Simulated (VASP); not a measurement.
# MgS: single point with PBEsol

MgS:

```
Mg S
1.0
     4.19925    0.00000    0.00000
     0.00000    5.93863    0.00000
     0.00000    0.00000    3.84093
Mg S
2 2
Cartesian
  0.0000 0.0000 0.0000
  2.0996 2.9693 1.9205
  2.0996 1.4847 0.0000
  0.0000 4.4540 1.9205
```

| Property | Result |
| --- | --- |
| Program | VASP 6.6.1 |
| Task | single point |
| Functional | PBEsol |
| Potentials or basis | VASP PAW PBE potentials, release 64 (Mg, S) |
| Cutoff | 600 eV |
| k mesh | 4 × 4 × 6 |
| Occupations | gaussian, width 0.1 eV |
| Spin | no spin polarisation |
| Dipole correction | no |
| Further INCAR settings | ALGO = Normal; EDIFF = 1e-06; NBANDS = 16 |

```
Pressure               : -2.8 GPa
Largest force          : 0.394 eV/Å
Band gap on the k mesh : 2.75 eV
```

Forces on the atoms (eV/Å):
```
Mg   0.000  0.394  0.000
Mg   0.000  0.394  0.000
S    0.000 -0.394  0.000
S    0.000 -0.394  0.000
```

Stress tensor (GPa, compression positive):
```
-6.20  0.00  0.00
 0.00 -3.62  0.00
 0.00  0.00  1.53
```

Levels at points of the mesh, in eV from the valence-band top:
| k point | band 5 | band 6 | band 7 | band 8 | band 9 | band 10 | band 11 | band 12 |
| --- | --- | --- | --- | --- | --- | --- | --- | --- |
| (0.00, 0.00, 0.00) | -0.76 | -0.32 | -0.32 | 0.00 | 2.75 | 3.50 | 5.60 | 6.95 |
| (0.50, 0.00, 0.00) | -1.71 | -1.71 | -0.26 | -0.26 | 6.27 | 6.27 | 6.34 | 6.34 |
| (0.00, 0.50, 0.00) | -0.89 | -0.89 | -0.41 | -0.41 | 4.49 | 4.49 | 6.31 | 6.31 |
| (0.50, 0.50, 0.00) | -0.59 | -0.59 | -0.25 | -0.25 | 4.66 | 4.66 | 7.04 | 7.04 |
| (0.00, 0.00, 0.50) | -1.56 | -1.56 | -0.56 | -0.56 | 5.77 | 5.77 | 6.18 | 6.18 |
| (0.50, 0.00, 0.50) | -1.26 | -1.26 | -1.26 | -1.26 | 3.51 | 3.51 | 5.16 | 5.16 |
| (0.00, 0.50, 0.50) | -0.71 | -0.71 | -0.54 | -0.54 | 4.43 | 4.43 | 6.96 | 6.96 |
| (0.50, 0.50, 0.50) | -1.89 | -1.89 | -1.48 | -1.48 | 4.96 | 4.96 | 7.15 | 7.15 |

Run time: 68 s on 1 thread of Intel Xeon 8481C, on a shared host, peak memory 0.25 GiB.

Caveat: the stress differs along the axes, from -6 to 2 GPa; the PAW data sets were made with another functional, which shifts forces and pressure a little.
